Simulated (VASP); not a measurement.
## Ge: single point with r2SCAN0

Ge:

```
CELL_PARAMETERS angstrom
-1.60842 1.60842 1.87318
1.60842 -1.60842 1.87318
1.60842 1.60842 -1.87318
ATOMIC_POSITIONS crystal
Ge 0.50000 0.50000 0.00000
```

```
Program                            : VASP 6.6.1
Task                               : single point
Functional                         : r2SCAN0
Potentials or basis                : VASP PAW PBE potentials, release 64 (Ge_d)
Cutoff                             : 520 eV
k mesh                             : 6 × 6 × 6
Occupations                        : fermi-dirac, width 0.05 eV
Spin                               : no spin polarisation
Dipole correction                  : no
Grid for exact exchange (PRECFOCK) : Normal
Further INCAR settings             : ALGO = Normal; EDIFF = 1e-07; NBANDS = 13
Share of exact exchange            : 0.25
```

- Pressure: -2.9 GPa
- Band gap on the k mesh: zero (bands 7 and 8 overlap by 13.93 eV)

Stress tensor (GPa, compression positive):
```
  0.66   0.00   0.00
  0.00   0.66   0.00
  0.00   0.00 -10.08
```

Levels at points of the mesh, in eV from the Fermi level:
| k point | band 3 | band 4 | band 5 | band 6 | band 7 | band 8 | band 9 | band 10 | band 11 | band 12 |
| --- | --- | --- | --- | --- | --- | --- | --- | --- | --- | --- |
| (0.00, 0.00, 0.00) | -29.38 | -29.35 | -29.31 | -15.74 | 10.06 | 10.44 | 10.44 | 15.41 | 15.41 | 16.98 |
| (0.50, 0.00, 0.00) | -29.35 | -29.32 | -29.28 | -9.58 | -6.98 | 6.12 | 8.66 | 11.69 | 11.99 | 17.61 |
| (0.50, 0.50, 0.00) | -29.32 | -29.30 | -29.27 | -8.27 | -6.38 | 3.87 | 5.66 | 8.85 | 9.01 | 24.89 |
| (0.50, 0.50, 0.50) | -29.30 | -29.28 | -29.28 | -4.32 | -3.56 | 0.98 | 0.98 | 5.29 | 5.91 | 28.79 |

Run time: 22 min on 1 thread of AMD EPYC 9R45 96-Core Processor (Zen 5), on a shared host, peak memory 0.13 GiB.

Caveat: the k points lie up to 0.43 Å⁻¹ apart, too coarse for converged energies and pressures of a metal; the PAW data sets were made with another functional, which shifts forces and pressure a little.
